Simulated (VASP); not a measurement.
Here is a VASP 6.6.1 calculation.

INCAR

```
SYSTEM = Ge2Sb2Te5
PREC = Accurate ; ENCUT = 600
EDIFF = 1E-6 ; ISMEAR = -1
SIGMA = 0.05 ; LREAL = .FALSE.
LASPH = .TRUE. ; NELM = 60
ALGO = Normal ; ISIF = 3
LWAVE = .FALSE. ; LCHARG = .FALSE.
GGA = PE ; IBRION = 2
NSW = 60 ; EDIFFG = -0.01
PSTRESS = 50.0
```

KPOINTS

```
regular mesh
0
G
  5 5 2
  0 0 0
```

Contents of POSCAR:

```
Ge2Sb2Te5
1.0
    4.2940644248      0.0000000000      0.0000000000
   -2.1470322124      3.7187688774      0.0000000000
    0.0000000000      0.0000000000     17.1013460000
Te Sb Ge
5 2 2
Direct
    0.6666666667      0.3333333333      0.4198920000
    0.3333333333      0.6666666667      0.5801080000
    0.3333333333      0.6666666667      0.2015420000
    0.6666666667      0.3333333333      0.7984580000
    0.0000000000      0.0000000000      0.0000000000
    0.0000000000      0.0000000000      0.3200680000
    0.0000000000      0.0000000000      0.6799320000
    0.6666666667      0.3333333333      0.1028950000
    0.3333333333      0.6666666667      0.8971050000
```

Potentials or basis: VASP PAW PBE potentials, release 64 (Te, Sb, Ge_d).

Command:

```sh
$ cat potpaw_PBE.64/Te/POTCAR potpaw_PBE.64/Sb/POTCAR potpaw_PBE.64/Ge_d/POTCAR > POTCAR
$ mpirun -np 1 vasp_std > vasp.out
```

(1) What does it give for the relaxed cell?

(2) What does it give for the relaxed volume?

(3) Predict the space group after relaxing (to 0.1 Å).

(4) Estimate the band gap on the k mesh.

Results:

(1) a = 4.167 Å, b = 4.167 Å, c = 16.628 Å, α = 90.00°, β = 90.00°, γ = 120.00°.

(2) 27.79 Å³/atom.

(3) P-3m1 (No. 164).

(4) zero (filled and empty bands touch).

Caveat: the cell is relaxed towards a set pressure, so the run minimises the enthalpy, not the energy; spin-orbit coupling is left out, which moves the levels of the heavy elements.

Time and hardware: the PBE cell relaxation behind this (9 atoms in its input) took 25 min on one MPI rank of Intel Xeon Platinum 8259CL (Skylake/Cascade Lake). The host was shared with other jobs, which can slow a run.
